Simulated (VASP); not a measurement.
A run of VASP 6.6.1 is set up as follows.

The input INCAR:

```
SYSTEM = AlN
ALGO     = Normal         ! electronic algorithm
DIPOL    = 0.5 0.5 0.366
EDIFF    = 1E-6           ! SCF threshold, eV
ENCUT    = 520            ! plane-wave cutoff, eV
GGA      = PE             ! functional
GGA_COMPAT= .False.      
IDIPOL   = 3            
ISIF     = 2              ! what is computed and relaxed
ISMEAR   = 0              ! smearing method
IVDW     = 12             ! dispersion correction
LASPH    = .True.         ! aspherical terms in the spheres
LCHARG   = .False.        ! write CHGCAR
LDIPOL   = .True.       
LREAL    = .False.        ! projectors in reciprocal space
LWAVE    = .False.        ! write WAVECAR
NBANDS   = 16             ! bands
NELM     = 120            ! most SCF steps
NELMDL   = -8           
PREC     = Accurate       ! precision mode
SIGMA    = 0.05           ! smearing width, eV
```

KPOINTS

```
k-points
0
Gamma
  9 9 1
  0 0 0
```

The input POSCAR:

```
AlN
1.0
    3.1210850423      0.0000000000      0.0000000000
   -1.5605425212      2.7029389340      0.0000000000
    0.0000000000      0.0000000000     17.5000000000
Al N
2 2
Direct
    0.3333333333      0.6666666667      0.2571428571
    0.5000000000      1.0000000000      0.4742857143
    0.6666666667      0.3333333333      0.2571428571
    0.8333333333      0.6666666667      0.4742857143
```

Potentials or basis: VASP PAW PBE potentials, release 64 (Al, N).

The run is started by

```console
$ cat potpaw_PBE.64/Al/POTCAR potpaw_PBE.64/N/POTCAR > POTCAR
$ mpirun -np 1 vasp_std > vasp.out
```

Estimate the band gap on the k mesh.

2.40 eV (least direct gap 3.22 eV).

Estimate the largest force.

0.118 eV/Å.

Forces on the atoms (eV/Å):
```
Al   0.000 -0.009  0.104
Al   0.000  0.038 -0.112
N    0.000 -0.066 -0.030
N    0.000  0.036  0.037
```

Caveat: the cell differs from its parent crystal (layers slid over each other).

Run time: the PBE+D3(BJ) single point behind this (4 atoms in its input) took 98 s of wall time on one MPI rank of Intel Xeon 8481C. The host was shared with other jobs, which can slow a run.
